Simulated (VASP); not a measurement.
The system is Ir.

```xyz
2
Lattice="12.2385 0.0000 0.0000 0.0000 2.2334 0.0000 0.0000 0.0000 7.1930" Properties=species:S:1:pos:R:3 pbc="T T T"
Ir    3.0596    0.0000    1.1796
Ir    9.1788    0.0000    6.0134
```

Base run:

| Item | Value |
| --- | --- |
| Program | VASP 6.6.1 |
| Functional | PBEsol |
| Potentials or basis | VASP PAW PBE potentials, release 64 (Ir) |
| Cutoff | 520 eV |
| k mesh | 3 × 14 × 4 |
| Occupations | methfessel-paxton, width 0.1 eV |
| Spin | no spin polarisation |

Its results: band gap on the k mesh zero (bands 9 and 10 overlap by 3.48 eV); pressure 1.0 GPa.

**Question.** The run is repeated on the same cell with these changes: functional from PBEsol to LDA; potentials or basis from VASP PAW PBE potentials, release 64 (Ir) to VASP PAW LDA potentials, release 64 (Ir). What comes out?

**Answer.** Band gap on the k mesh zero (bands 9 and 10 overlap by 3.47 eV); pressure 0.5 GPa.

Caveats: spin-orbit coupling is left out, which moves the levels of the heavy elements; the PAW data sets were made with another functional, which shifts forces and pressure a little (at least some runs).

Wall-clock times with 2 atoms in the input: LDA single point, 2.2 min; PBEsol single point, 2.5 min. They ran on one MPI rank of AMD EPYC 7R13 (Zen 3). Launch command: `mpirun -np 1 vasp_std > vasp.out`. The times give a sense of scale, and aren't a controlled comparison. The hosts were shared with other jobs.
